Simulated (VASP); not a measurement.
Crystal: BiTe.

```xyz
2
Lattice="2.4546 1.4172 3.3609 -2.4546 1.4172 3.3609 0.0000 -2.8343 3.3609" Properties=species:S:1:pos:R:3 pbc="T T T"
Bi    0.0000    0.0000    5.0414
Te    0.0000    0.0000    0.0000
```

Base run:

```yaml
Program: VASP 6.6.1
Functional: r2SCAN
Potentials_or_basis: VASP PAW PBE potentials, release 64 (Bi_d, Te)
Cutoff: 520 eV
k_mesh: 11 × 11 × 11
Occupations: fermi-dirac, width 0.03 eV
Spin: no spin polarisation
```

Its results: band gap on the k mesh zero (an odd number of electrons rules out a gap without spin polarisation); pressure -2.6 GPa.

Q: The run is repeated on the same cell with these changes: functional from r2SCAN to PBEsol. What comes out?

A: Band gap on the k mesh zero (an odd number of electrons rules out a gap without spin polarisation); pressure -4.1 GPa.

Caveats: the PAW data sets were made with another functional, which shifts forces and pressure a little; spin-orbit coupling is left out, which moves the levels of the heavy elements; an odd number of electrons without spin polarisation forces a metal; a magnetic or distorted state may lie lower; the cell stands under tension (at least some runs).

Of two timed runs behind this (inputs of 2 atoms), the shorter took 80 s of wall time and the longer 4.7 min, on one MPI rank of Intel Xeon 6975P-C (Granite Rapids). Launch command: `mpirun -np 1 vasp_std > vasp.out`. The hosts were shared with other jobs, which can slow a run.
